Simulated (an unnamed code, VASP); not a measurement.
## Cs in VASP and in the unnamed code

```xyz
2
Lattice="5.6571 0.0000 0.0000 -2.8285 4.8992 0.0000 0.0000 0.0000 9.3135" Properties=species:S:1:pos:R:3 pbc="T T T"
Cs    0.0000    3.2661    2.3284
Cs    2.8285    1.6331    6.9851
```

Alike in both runs: task single point; functional r2SCAN; k mesh 8 × 8 × 4; occupations fermi-dirac, width 0.1 eV; no spin polarisation.

|  | VASP | unnamed code |
| --- | --- | --- |
| version | VASP 6.6.1 | unnamed code |
| potentials or method | VASP PAW PBE potentials, release 64 (Cs_sv) | plane waves (500 eV) with PAW, scalar-relativistic |
| plane-wave cutoff (eV) | 520 | 500 |
| valence electrons in the cell | 18 | 18 |

|  | VASP | unnamed code | unnamed code less VASP |
| --- | --- | --- | --- |
| pressure (GPa) | -0.1 | -0.1 | 0.00 |

VASP's potentials were made for PBE, not for r2SCAN.

Neither program's run includes spin-orbit coupling.

Run times:

- unnamed code: 26 s of wall time on 1 thread of an Intel Xeon Platinum 8259CL (Skylake/Cascade Lake), started by `dft run input.yaml --threads 1 --pin off --max-ram 3584MiB --backend cpu --events-out ev --progress --plain --runs-dir out`.

Each run was timed once on a shared host, so it is rough. A run may also have computed things that aren't shown. The unnamed code was a development build.
